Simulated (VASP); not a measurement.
A run of VASP 6.6.1 is set up as follows.

Contents of INCAR:

```
PREC = Accurate
ENCUT = 500
EDIFF = 1E-6
ISMEAR = 0
SIGMA = 0.1
LREAL = False
LASPH = True
NELM = 120
ALGO = Normal
ISIF = 2
LWAVE = False
LCHARG = True
GGA = PE
LELF = True
LVHAR = True
NBANDS = 29
GGA_COMPAT = False
```

File KPOINTS:

```
Automatic mesh
0
Gamma
  4 4 4
```

POSCAR

```
Sc3Ir
1.0
    4.2721615089      0.0000000000      0.0000000000
    0.0000000000      4.2721615089      0.0000000000
    0.0000000000      0.0000000000      4.2721615089
Sc Ir
3 1
Direct
    0.0000000000      0.5000000000      0.5000000000
    0.5000000000      0.0000000000      0.5000000000
    0.5000000000      0.5000000000      0.0000000000
    0.0000000000      0.0000000000      0.0000000000
```

Potentials or basis: VASP PAW PBE potentials, release 64 (Sc_sv, Ir).

Launch:

```bash
$ cat potpaw_PBE.64/Sc_sv/POTCAR potpaw_PBE.64/Ir/POTCAR > POTCAR
$ mpirun -np 1 vasp_std > vasp.out
```

(1) Estimate the pressure.

(2) What does it give for the band gap on the k mesh?

Results:

(1) 0.1 GPa.

(2) zero (bands 21 and 22 overlap by 0.67 eV).

Caveat: the k points lie up to 0.37 Å⁻¹ apart, too coarse for converged energies and pressures of a metal; spin-orbit coupling is left out, which moves the levels of the heavy elements.

Timing: the PBE single point behind this (4 atoms in its input) took 28 s of wall time on one MPI rank of Intel Xeon 8481C. The host was shared with other jobs.
